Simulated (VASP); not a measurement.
# K: single point with PBEsol

K:

```xyz
1
Lattice="-2.6150 2.6150 2.6150 2.6150 -2.6150 2.6150 2.6150 2.6150 -2.6150" Properties=species:S:1:pos:R:3 pbc="T T T"
K     0.0000    0.0000    0.0000
```

```json
{"Program": "VASP 6.6.1", "Task": "single point", "Functional": "PBEsol", "Potentials or basis": "VASP PAW PBE potentials, release 64 (K_sv)", "Cutoff": "500 eV", "k mesh": "10 × 10 × 10", "Occupations": "gaussian, width 0.05 eV", "Spin": "no spin polarisation", "Dipole correction": "no", "Further INCAR settings": "ALGO = Normal; EDIFF = 1e-06; NBANDS = 10"}
```

```yaml
Pressure: 0.0 GPa
Band_gap_on_the_k_mesh: zero (an odd number of electrons rules out a gap without spin polarisation)
```

Levels at points of the mesh, in eV from the Fermi level:
```csv
k point,band 2,band 3,band 4,band 5,band 6,band 7,band 8,band 9
"(0.00, 0.00, 0.00)",-15.48,-15.48,-15.48,-2.19,4.33,4.33,4.33,5.27
"(0.50, 0.00, 0.00)",-15.55,-15.50,-15.48,0.45,0.71,3.18,4.94,5.81
"(0.50, 0.50, 0.50)",-15.53,-15.53,-15.53,1.67,1.67,3.55,3.55,3.55
```

Wall time 25 s on 1 thread of Intel(R) Xeon(R) Processor (Emerald Rapids), with other jobs on the host, peak memory 0.2 GiB.

Caveat: the PAW data sets were made with another functional, which shifts forces and pressure a little.
